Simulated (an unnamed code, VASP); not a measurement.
**Two plane-wave programs on SnO**

```xyz
8
Lattice="3.9359 0.0000 0.0000 0.0000 3.3769 0.0000 0.0000 0.0000 22.8282" Properties=species:S:1:pos:R:3 pbc="T T T"
Sn    0.5069    0.8442    7.1641
Sn    2.4748    2.5327    4.5000
Sn   -0.8051    0.2814   13.8282
Sn    1.1629    1.9699   11.1641
O     1.6972    2.5327    6.4980
O    -0.2707    0.8442    5.1661
O     0.3852    1.9699   13.1621
O    -1.5827    0.2814   11.8301
```

Alike in both runs: task single point; functional PBE; dispersion D3(BJ); k mesh 7 × 8 × 1; occupations gaussian, width 0.05 eV; no spin polarisation.

|  | VASP | unnamed code |
| --- | --- | --- |
| version | VASP 6.6.1 | unnamed code |
| potentials or method | VASP PAW PBE potentials, release 64 (Sn_d, O), cutoff 520 eV | scalar-relativistic, plane waves, PAW |
| valence electrons in the cell | 80 | 80 |

VASP gave:

| Quantity | Value |
| --- | --- |
| gap on the k mesh at the Fermi level (eV) | 2.16 |
| least direct gap on the mesh (eV) | 2.54 |
| rms of the force components (eV/Å) | 0.047 |

Problem. Estimate the unnamed code's values.

Solution. gap on the k mesh at the Fermi level (eV): 2.18; least direct gap on the mesh (eV): 2.55; rms of the force components (eV/Å): 0.019.

The unnamed code's warnings: xc potential rough in thin density.

Time and hardware:

|  | VASP | unnamed code |
| --- | --- | --- |
| wall time | not given | 66 s |
| run on | 1 core | 1 thread |
| processor | Intel Xeon 8259CL | Arm Neoverse V1 |
| launch command | `mpirun -np 1 vasp_std > vasp.out` | `dft run input.yaml --threads 1 --pin off --max-ram 3072MiB --backend cpu --events-out ev --progress --plain --runs-dir out` |

Each time is that of a single run on a shared host, so it is rough. A time includes anything else that the run computed. The unnamed code was a development build.
